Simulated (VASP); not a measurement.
Here is a VASP 6.6.1 calculation.

File INCAR:

```
  ALGO = Normal
  EDIFF = 1E-7
  ENCUT = 520
  GGA = PS
  ISIF = 2
  ISMEAR = 0
  ISPIN = 2
  LASPH = True
  LCHARG = False
  LORBIT = 11
  LREAL = Auto
  LWAVE = False
  MAGMOM = 0 0 0 0 0 0 0 0 0.07 0.07 0.07 0 0.07 0 0 0 0.54
  NBANDS = 58
  NELM = 150
  PREC = Accurate
  SIGMA = 0.02
```

File KPOINTS:

```
k-points
0
Gamma
  2 2 2
```

File POSCAR:

```
Li8HCl8
1.0
    0.0000000000      5.0842450000      5.0842450000
    5.0842450000      0.0000000000      5.0842450000
    5.0842450000      5.0842450000      0.0000000000
Li Cl H
8 8 1
Direct
    0.0045673448      0.0047305942     -0.0072849558
    0.0028321806      0.0030898393      0.4987740559
   -0.0102717316      0.5057749971      0.0029032826
   -0.0053653984      0.5028428016      0.5007341306
    0.5050806954     -0.0094462403      0.0024001597
    0.5042111464     -0.0065716739      0.4998278014
    0.4969243221      0.4972407899      0.0012239772
    0.4970648543      0.4974133819      0.5040851690
    0.2550667798      0.2553055567      0.2208082026
    0.2552231452      0.2570279363      0.7710779083
    0.2459602163      0.7438036523      0.2549983331
    0.2503550675      0.7457706110      0.7519516664
    0.7431209550      0.2463944991      0.2553507945
    0.7460051591      0.2505353302      0.7518705334
    0.7478031645      0.7478316840      0.2518715168
    0.7473398705      0.7481555275      0.7520444038
    0.1676436718      0.1651770322      0.5870565836
```

Potentials or basis: VASP PAW PBE potentials, release 64 (Li_sv, Cl, H).

The run is started by

```console
$ cat potpaw_PBE.64/Li_sv/POTCAR potpaw_PBE.64/Cl/POTCAR potpaw_PBE.64/H/POTCAR > POTCAR
$ mpirun -np 1 vasp_std > vasp.out
```

Q: What does it give for the band gap on the k mesh?

A: 0.48 eV.

Q: Estimate the site moments.

A: Li -0.00, +0.00 (each value once); Cl +0.09, +0.10, -0.00, +0.04, +0.03 (each value once); H +0.30 μB.

Forces on the atoms (eV/Å):
```
Li  -0.001 -0.001  0.000
Li   0.003  0.004  0.008
Li  -0.013  0.011  0.010
Li  -0.009  0.011  0.007
Li   0.011 -0.010  0.010
Li   0.016 -0.010  0.007
Li   0.004  0.004  0.017
Li  -0.002 -0.001  0.019
Cl   0.019  0.016  0.034
Cl  -0.024 -0.020  0.034
Cl   0.007 -0.006  0.022
Cl  -0.007  0.008 -0.007
Cl  -0.008  0.005  0.022
Cl   0.007 -0.007 -0.007
Cl   0.004  0.003  0.008
Cl  -0.002  0.000  0.008
H   -0.004 -0.008 -0.192
```

Caveat: the k points lie up to 0.54 Å⁻¹ apart; the PAW data sets were made with another functional, which shifts forces and pressure a little.

Cost: the PBEsol single point behind this (17 atoms in its input) took 12 min on one MPI rank of Intel Xeon 8481C. The host was shared with other jobs.
